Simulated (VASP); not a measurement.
# InGaAs2 (Pm) in VASP: notebook

The runs below take InGaAs2 through single point, with r2SCAN.

Everything below comes from runs of VASP 6.6.1. Logs are shortened: lines on timing, memory, paths and dates and some standing lists are left out, and cuts for length are marked.

## (1) The cell of the first run

It takes space group Pm (No. 6, monoclinic). Conventional cell: a = 4.153 Å, b = 4.153 Å, c = 5.923 Å, α = 90.00°, β = 91.15°, γ = 90.00°. Within 3.4 Å of In (site symmetry m) lie 4 As at 2.61 to 2.63 Å. Ga (site symmetry m) has 4 As at 2.47 to 2.50 Å within 3.3 Å. Within 3.3 Å of As (site symmetry m) lie 2 Ga at 2.48 Å and 2 In at 2.61 to 2.63 Å. Within 3.3 Å of As (site symmetry m) lie 2 Ga at 2.47 to 2.50 Å and 2 In at 2.62 Å.

## (2) Single point, r2SCAN (shear of c along a, cell held: +2.0 %, then relaxed in part)

File POSCAR:

```
InGaAs2
1.0
    4.1532821655      0.0000000000      0.0000000000
    0.0000000000      4.1532821655      0.0000000000
    0.1184460526      0.0000000000      5.9223026311
In Ga As
1 1 2
Direct
    0.0042287123      0.0000000000      0.4999440447
    0.4999700624      0.5000000000     -0.0000442516
    0.4992207334      0.0000000000      0.7699241627
   -0.0034195080      0.5000000000      0.2301760442
```

File INCAR.step1:

```
PREC = Accurate
ENCUT = 520
ISMEAR = 0
SIGMA = 0.01
LREAL = False
LASPH = True
NELM = 100
NBANDS = 26
GGA = PE
ALGO = Normal
EDIFF = 1E-4
LWAVE = True
LCHARG = False
```

File INCAR.step2:

```
PREC = Accurate
ENCUT = 520
EDIFF = 1E-6
ISMEAR = 0
SIGMA = 0.01
LREAL = False
LASPH = True
NELM = 100
ALGO = Normal
ISIF = 2
LWAVE = False
LCHARG = False
METAGGA = R2SCAN
LMIXTAU = True
NBANDS = 26
ISTART = 1
```

File KPOINTS:

```
Automatic mesh
0
Gamma
  8 8 6
```

Potentials or basis: VASP PAW PBE potentials, release 64 (In_d, Ga_d, As).

Started as:

```
> cat potpaw_PBE.64/In_d/POTCAR potpaw_PBE.64/Ga_d/POTCAR potpaw_PBE.64/As/POTCAR > POTCAR
> cp INCAR.step1 INCAR
> mpirun -np 1 vasp_std > vasp.out
> cp INCAR.step2 INCAR
> mpirun -np 1 vasp_std > vasp.out
```

OUTCAR:

```text
PREC = Accurate
   ENCUT = 520
   EDIFF = 1E-6
   ISMEAR = 0
   LREAL = False
   LASPH = True
   NELM = 100
   ISIF = 2
   METAGGA = R2SCAN
   ISTART = 1

 ion  position               nearest neighbor table
   1  0.004  0.000  0.500-   3 2.61   4 2.62   4 2.62   3 2.63
   2  0.500  0.500  1.000-   4 2.47   3 2.48   3 2.48   4 2.50
   3  0.499  0.000  0.770-   2 2.48   2 2.48   1 2.61   1 2.63
   4  0.997  0.500  0.230-   2 2.47   2 2.50   1 2.62   1 2.62

  LATTYP: Found a simple monoclinic cell.
 ALAT       =     4.1532821655
 B/A-ratio  =     1.0000000000
 C/A-ratio  =     1.4262182864
 COS(beta)  =    -0.0199960012

  Lattice vectors:

 A1 = (   4.1532821655,   0.0000000000,   0.0000000000)
 A2 = (   0.0000000000,  -4.1532821655,   0.0000000000)
 A3 = (  -0.1184460526,   0.0000000000,  -5.9223026311)

Analysis of symmetry for initial positions (statically):
=====================================================================
 Subroutine PRICEL returns:
 Original cell was already a primitive cell.

 Routine SETGRP: Setting up the symmetry group for a
 simple monoclinic supercell.

 Subroutine GETGRP returns: Found  2 space group operations
 (whereof  2 operations were pure point group operations)
 out of a pool of  4 trial point group operations.

The static configuration has the point symmetry C_1h.

Analysis of symmetry for dynamics (positions and initial velocities):
=====================================================================
 Subroutine PRICEL returns:
 Original cell was already a primitive cell.

 Routine SETGRP: Setting up the symmetry group for a
 simple monoclinic supercell.

 Subroutine GETGRP returns: Found  2 space group operations
 (whereof  2 operations were pure point group operations)
 out of a pool of  4 trial point group operations.

The dynamic configuration has the point symmetry C_1h.

 Subroutine INISYM returns: Found  2 space group operations
 (whereof  2 operations are pure point group operations),
 and found     1 'primitive' translations

----------------------------------------------------------------------------------------

                                     Primitive cell

  volume of cell :     102.1583

  direct lattice vectors                    reciprocal lattice vectors
     4.153282166  0.000000000  0.000000000     0.240773432  0.000000000 -0.004815469
     0.000000000  4.153282166  0.000000000     0.000000000  0.240773432  0.000000000
     0.118446053  0.000000000  5.922302631     0.000000000  0.000000000  0.168853242

  length of vectors
     4.153282166  4.153282166  5.923486973     0.240821582  0.240773432  0.168853242

  position of ions in fractional coordinates (direct lattice)
     0.004228712  0.000000000  0.499944045
     0.499970062  0.500000000  0.999955748
     0.499220733  0.000000000  0.769924163
     0.996580492  0.500000000  0.230176044

  ion indices of the primitive-cell ions
   primitive index   ion index
                 1           1
                 2           2
                 3           3
                 4           4

----------------------------------------------------------------------------------------

 KPOINTS: Automatic mesh

Automatic generation of k-mesh.
 Grid dimensions read from file:
 generate k-points for:    8    8    6

 Generating k-lattice:

  Cartesian coordinates                     Fractional coordinates (reciprocal lattice)
     0.030096679  0.000000000 -0.000601934     0.125000000  0.000000000  0.000000000
     0.000000000  0.030096679  0.000000000     0.000000000  0.125000000  0.000000000
     0.000000000  0.000000000  0.028142207     0.000000000  0.000000000  0.166666667

  Length of vectors
     0.030102698  0.030096679  0.028142207

  Shift w.r.t. Gamma in fractional coordinates (k-lattice)
     0.000000000  0.000000000  0.000000000

 Subroutine IBZKPT returns following result:
 ===========================================

 Found    130 irreducible k-points:

 Following reciprocal coordinates:
            Coordinates               Weight
  0.000000  0.000000  0.000000      1.000000
  0.125000  0.000000  0.000000      2.000000
  0.250000  0.000000  0.000000      2.000000
  0.375000  0.000000  0.000000      2.000000
  0.500000  0.000000  0.000000      1.000000
  0.000000  0.125000  0.000000      2.000000
[... 16 lines left out ...]
  0.250000  0.500000  0.000000      2.000000
  0.375000  0.500000  0.000000      2.000000
 [... further k-points ...]
   k-points           NKPTS =    130   k-points in BZ     NKDIM =    130   number of bands    NBANDS=     26
   number of dos      NEDOS =    301   number of ions     NIONS =      4
   total plane-waves  NPLWV =  49152
   dimension x,y,z NGX =    32 NGY =   32 NGZ =   48
   dimension x,y,z NGXF=    64 NGYF=   64 NGZF=   96
   ions per type =               1   1   2
   NGX,Y,Z   is equivalent  to a cutoff of  12.81, 12.81, 13.47 a.u.
   NGXF,Y,Z  is equivalent  to a cutoff of  25.62, 25.62, 26.94 a.u.
 SYSTEM =  unknown system
   PREC   = accura    normal or accurate (medium, high low for compatibility)
   ISTART =      1    job   : 0-new  1-cont  2-samecut
   ICHARG =      0    charge: 1-file 2-atom 10-const
   ISPIN  =      1    spin polarized calculation?
   LNONCOLLINEAR =      F non collinear calculations
   LSORBIT =      F    spin-orbit coupling
   LASPH  =      T    aspherical Exc in radial PAW
   ENCUT  =  520.0 eV  38.22 Ry    6.18 a.u.   7.72  7.72 11.01*2*pi/ulx,y,z
   NELM   =    100;   NELMIN=  2; NELMDL=  0     # of ELM steps
   EDIFF  = 0.1E-05   stopping-criterion for ELM
   LREAL  =      F    real-space projection
   EDIFFG = 0.1E-04   stopping-criterion for IOM
   NSW    =      0    number of steps for IOM
   IBRION =     -1    ionic relax: 0-MD 1-quasi-New 2-CG
   NFREE  =      0    steps in history (QN), initial steepest desc. (CG)
   ISIF   =      2    stress and relaxation
   ISYM   =      2    0-nonsym 1-usesym 2-fastsym
   POTIM  = 0.5000    time-step for ionic-motion
   TEBEG  =    0.0;   TEEND  =   0.0 temperature during run
   PSTRESS=    0.0 pullay stress
   NELECT =      36.0000    total number of electrons
   NUPDOWN=      -1.0000    fix difference up-down
   EMIN   =  10.00;   EMAX   =-10.00  energy-range for DOS
   EFERMI =   0.00;   METHOD = LEGACY
   ISMEAR =     0;   SIGMA  =   0.01  broadening in eV -4-tet -1-fermi 0-gaus
   EFERMI_NEDOS =   21; number of points for ismear=-14 and -15
   IALGO  =     38    algorithm
   IMIX   =      4    mixing-type and parameters
     AMIX     =   0.40;   BMIX     =  1.00
     AMIX_MAG =   1.60;   BMIX_MAG =  1.00
  volume/ion in A,a.u.               =      25.54       172.35
  Fermi-wavevector in a.u.,A,eV,Ry     =   1.156337  2.185161 18.192565  1.337116
  Thomas-Fermi vector in A             =   2.292958
   LORBIT       =      0    0 simple, 1 ext, 2 COOP (PROOUT), +10 PAW based schemes
   METAGGA = R2SCAN    functional components
   LHFCALC =     F    Hartree Fock is set to
   AEXX    =    0.0000 exact exchange contribution
   IVDW    =     0    specifies the selected vdW correction
   LEPSILON=     F    determine dielectric tensor
   LRPA    =     F    only Hartree local field effects (RPA)
 non-spin polarized calculation
 Gauss-broadening in eV      SIGMA  =   0.01
  energy-cutoff  :      520.00
  volume of cell :      102.16
 maximum number of plane-waves:      2768
   NGX = 15   NGY = 15   NGZ = 23

 number of electron      35.9999985 magnetization

 Free energy of the ion-electron system (eV)
  ---------------------------------------------------
  ext. energy  EPLUGINS =         0.00000000
  ---------------------------------------------------
  free energy    TOTEN  =       -65.01515581 eV

  energy without entropy =      -65.01515581  energy(sigma->0) =      -65.01515581

 E-fermi :   4.0028     XC(G=0):  -9.8578

 val. band max:        3.9156731190   @ k =   0.0000   0.0000   0.0000
 cond. band min:       4.1837414254   @ k =   0.0000   0.0000   0.0000
 fundamental gap:      0.2680683064
 Fermi energy:         4.0028406858

 k-point     1 :       0.0000    0.0000    0.0000
  band No.  band energies     occupation
      1     -11.4574      2.00000
      2     -11.3819      2.00000
      3     -11.3819      2.00000
      4     -11.3411      2.00000
      5     -11.3061      2.00000
      6     -11.0517      2.00000
[... 18 lines left out ...]
     25      11.8561      0.00000
     26      13.6772      0.00000

 k-point     2 :       0.1250    0.0000    0.0000
  band No.  band energies     occupation
      1     -11.4545      2.00000
      2     -11.3872      2.00000
      3     -11.3814      2.00000
      4     -11.3394      2.00000
      5     -11.3072      2.00000
      6     -11.0453      2.00000
[... 18 lines left out ...]
     25      12.4711      0.00000
     26      12.9503      0.00000

 k-point     3 :       0.2500    0.0000    0.0000
  band No.  band energies     occupation
      1     -11.4477      2.00000
      2     -11.3995      2.00000
      3     -11.3803      2.00000
      4     -11.3355      2.00000
      5     -11.3097      2.00000
      6     -11.0327      2.00000
[... 18 lines left out ...]
     25      11.8798      0.00000
     26      11.9550      0.00000

 k-point     4 :       0.3750    0.0000    0.0000
  band No.  band energies     occupation
      1     -11.4411      2.00000
      2     -11.4118      2.00000
      3     -11.3792      2.00000
      4     -11.3317      2.00000
      5     -11.3123      2.00000
      6     -11.0280      2.00000
[... 18 lines left out ...]
     25      10.8082      0.00000
     26      11.1320      0.00000
[... 496 lines left out ...]
      1     -11.4392      2.00000
      2     -11.4212      2.00000
      3     -11.3759      2.00000
      4     -11.3298      2.00000
      5     -11.3149      2.00000
      6     -11.0242      2.00000
[... 18 lines left out ...]
     25      10.9824      0.00000
     26      11.6789      0.00000

 k-point    23 :       0.2500    0.5000    0.0000
  band No.  band energies     occupation
      1     -11.4427      2.00000
      2     -11.4321      2.00000
      3     -11.3672      2.00000
      4     -11.3287      2.00000
      5     -11.3185      2.00000
      6     -11.0135      2.00000
[... 18 lines left out ...]
     25      12.3811      0.00000
     26      12.6149      0.00000

 k-point    24 :       0.3750    0.5000    0.0000
  band No.  band energies     occupation
      1     -11.4466      2.00000
      2     -11.4436      2.00000
      3     -11.3577      2.00000
      4     -11.3275      2.00000
      5     -11.3220      2.00000
      6     -11.0036      2.00000
[... 18 lines left out ...]
     25      13.3791      0.00000
     26      13.4395      0.00000

 [... further k-points ...]

------------------------ aborting loop because EDIFF is reached ----------------------------------------

  FORCE on cell =-STRESS in cart. coord.  units (eV):
  Direction    XX          YY          ZZ          XY          YZ          ZX
  --------------------------------------------------------------------------------------
  -------------------------------------------------------------------------------------
  Total        0.0009665      0.0214922      0.0162074      0.0000000      0.0000000     -0.5962987
  in kB        0.0151587      0.3370687      0.2541845      0.0000000      0.0000000     -9.3519246
  external PRESSURE =       0.2021373 kB  Pullay stress =       0.0000000 kB

 VOLUME and BASIS-vectors are now :
 -----------------------------------------------------------------------------
  energy-cutoff  :      520.00
  volume of cell :      102.16
      direct lattice vectors                 reciprocal lattice vectors
     4.153282166  0.000000000  0.000000000     0.240773432  0.000000000 -0.004815469
     0.000000000  4.153282166  0.000000000     0.000000000  0.240773432  0.000000000
     0.118446053  0.000000000  5.922302631     0.000000000  0.000000000  0.168853242

 POSITION                                       TOTAL-FORCE (eV/Angst)
 -----------------------------------------------------------------------------------
      0.07678      0.00000      2.96082         0.001419      0.000000     -0.000644
      2.19496      2.07664      5.92204        -0.004009      0.000000      0.001600
      2.16460      0.00000      4.55972        -0.000293      0.000000     -0.004032
      4.16634      2.07664      1.36317         0.002883      0.000000      0.003076
 -----------------------------------------------------------------------------------
    total drift:                               -0.004608      0.000000      0.000869

  FREE ENERGIE OF THE ION-ELECTRON SYSTEM (eV)
  ---------------------------------------------------
  free  energy   TOTEN  =       -65.0151558111 eV

  energy  without entropy=      -65.0151558111  energy(sigma->0) =      -65.01515581
```

Run time: 8.5 min. Hardware: 1 thread of Intel Xeon 6975P-C (Granite Rapids), shared host; peak memory 0.49 GiB.

Results:

* Free energy: -65.0152 eV
* Pressure: 0.0 GPa
* Largest force: 0.004 eV/Å
* Band gap on the k mesh: 0.27 eV

Forces in eV/Å, atoms in the order of the input:
```
In   0.001  0.000 -0.001
Ga  -0.004  0.000  0.002
As   0.000  0.000 -0.004
As   0.003  0.000  0.003
```

Stress tensor (GPa, compression positive):
```
 0.00  0.00 -0.94
 0.00  0.03  0.00
-0.94  0.00  0.03
```

Levels at points of the mesh, in eV from the valence-band top:
| k point | band 16 | band 17 | band 18 | band 19 | band 20 | band 21 |
| --- | --- | --- | --- | --- | --- | --- |
| (0.00, 0.00, 0.00) | -0.21 | -0.01 | 0.00 | 0.27 | 1.83 | 2.15 |
| (0.50, 0.00, 0.00) | -3.01 | -1.51 | -0.87 | 2.35 | 3.48 | 5.17 |
| (0.00, 0.50, 0.00) | -3.01 | -1.51 | -0.87 | 2.36 | 3.49 | 5.20 |
| (0.50, 0.50, 0.00) | -2.61 | -2.55 | -2.36 | 1.68 | 1.72 | 1.98 |
| (0.00, 0.00, 0.50) | -1.96 | -1.25 | -1.25 | 2.17 | 2.28 | 3.19 |
| (0.50, 0.00, 0.50) | -1.23 | -1.06 | -0.78 | 0.87 | 1.48 | 4.57 |
| (0.00, 0.50, 0.50) | -1.16 | -1.13 | -0.78 | 0.90 | 1.45 | 4.58 |
| (0.50, 0.50, 0.50) | -3.27 | -3.15 | -3.14 | 4.52 | 4.52 | 4.71 |

Caveat: the cell differs from its parent crystal (shear of c along a, cell held: +2.0 %, then relaxed in part); semilocal functionals underestimate gaps, and a narrow one can read as zero; the PAW data sets were made with another functional, which shifts forces and pressure a little; spin-orbit coupling is left out, which moves the levels of the heavy elements.

[end of part 1 of 2]
